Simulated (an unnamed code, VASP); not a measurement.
## One calculation of V2O5, two programs

```
V O
1.0
     5.90847    0.00000    0.00000
    -2.95423    5.11688    0.00000
     0.00000    0.00000    4.71337
V O
2 5
Direct
  0.33333 0.66667 0.57156
  0.66667 0.33333 0.57156
  0.33333 0.66667 0.90847
  0.00000 0.50000 0.46116
  0.50000 0.50000 0.46116
  0.50000 0.00000 0.46116
  0.66667 0.33333 0.90848
```

Alike in both runs: functional PBE; k mesh 3 × 3 × 4; occupations gaussian, width 0.1 eV; collinear spin.

The unnamed code relaxed the structure, and its values are those at the end. VASP's run is a single point on that final structure, the one shown.

|  | VASP | unnamed code |
| --- | --- | --- |
| version | VASP 6.6.1 | unnamed code |
| potentials or method | VASP PAW PBE potentials, release 64 (V_sv, O_h) | scalar-relativistic, plane waves, PAW |
| plane-wave cutoff (eV) | 1340 | 420 |
| valence electrons in the cell | 56 | 56 |

|  | VASP | unnamed code | unnamed code less VASP |
| --- | --- | --- | --- |
| gap on the k mesh at the Fermi level (eV) | 2.70 | 2.72 | +0.015 |
| least direct gap on the mesh (eV) | 2.86 | 2.87 | +0.015 |
| pressure (GPa) | 0.5 | 0.1 | -0.38 |
| rms of the force components (eV/Å) | 0.067 | 0.001 | -0.0659 |
| net moment per atom (μB) | 0.00 | 0.00 | 0.000 |

With one functional, cell and mesh, what is left measures potentials, basis and numerics. The unnamed code's warnings: seeded moment not kept.

Time and hardware:

|  | unnamed code | VASP |
| --- | --- | --- |
| wall time | 241 s | not given |
| run on | 1 thread | 1 core |
| processor | Arm Neoverse V1 | Intel Xeon Platinum 8559C (Emerald Rapids) |
| launch command | `dft run input.yaml --threads 1 --pin off --max-ram 2560MiB --backend cpu --events-out ev --progress --plain --runs-dir out` | `mpirun -np 1 vasp_std > vasp.out` |

Each run was timed once on a host shared with other jobs, which can slow it. The unnamed code's time covers its whole relaxation, of 14 steps. The unnamed code was a development build. These times show the scale of the cost.
